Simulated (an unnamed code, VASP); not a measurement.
# H3CCl in VASP and in the unnamed code

```
C Cl H
1.0
     8.71713    0.00000    0.00000
     0.00000    8.71713    0.00000
     0.00000    0.00000    8.71713
C Cl H
8 8 24
Direct
  0.19215 0.36946 0.81622
  0.91421 0.11526 0.54036
  0.97012 0.40799 0.11416
  0.63547 0.84712 0.95384
  0.41090 0.16444 0.30561
  0.57266 0.55858 0.45074
  0.95840 0.87493 0.98413
  0.72406 0.45627 0.74510
  0.39171 0.39887 0.84590
  0.03137 0.02604 0.68138
  0.93710 0.49144 0.29724
  0.64499 0.84464 0.75019
  0.36067 0.00192 0.41802
  0.53055 0.53896 0.25222
  0.11729 0.98348 0.05153
  0.72955 0.27947 0.84649
  0.15180 0.44989 0.72970
  0.17383 0.25224 0.77743
  0.13194 0.38874 0.92385
  0.88255 0.22923 0.58024
  0.97853 0.12365 0.43371
  0.81178 0.04603 0.52314
  0.07602 0.34204 0.11824
  0.87427 0.33319 0.08589
  0.97972 0.49904 0.02931
  0.70315 0.94300 0.99637
  0.51631 0.86018 0.98864
  0.68129 0.73966 0.99782
  0.30865 0.20700 0.24803
  0.45755 0.25267 0.38059
  0.49641 0.13046 0.22126
  0.47656 0.61483 0.50715
  0.59053 0.44517 0.49974
  0.67599 0.62743 0.46359
  0.88753 0.94768 0.91157
  0.00080 0.77754 0.91856
  0.89224 0.83490 0.08212
  0.73805 0.54999 0.82636
  0.81681 0.45794 0.66157
  0.61404 0.46620 0.68697
```

Alike in both runs: task relaxation of the atoms; functional PBE; k mesh 1 × 1 × 1; occupations fermi-dirac, width 0.02 eV; no spin polarisation.

|  | VASP | unnamed code |
| --- | --- | --- |
| version | VASP 6.6.1 | unnamed code |
| potentials or method | VASP PAW PBE potentials, release 64 (C, Cl, H) | scalar-relativistic, plane waves, PAW |
| plane-wave cutoff (eV) | 520 | 420 |
| valence electrons in the cell | 112 | 112 |

The unnamed code gave:

* gap on the k mesh at the Fermi level, each at its own relaxed structure (eV): 5.41

Problem. What did VASP give for the same quantities?

Solution. gap on the k mesh at the Fermi level, each at its own relaxed structure (eV): 5.21.

The unnamed code's warnings: xc potential rough in thin density.

How long it took:

- unnamed code: 42 s of wall time on 1 thread of an Intel Xeon Platinum 8259CL (Skylake/Cascade Lake), started by `dft run input.yaml --threads 1 --pin off --max-ram 3072MiB --backend cpu --events-out ev --progress --plain --runs-dir out`.

Each time is that of a single run on a shared host, so it is rough. The unnamed code's time covers its whole relaxation, of 6 steps. The unnamed code was a development build. These times show the scale of the cost.
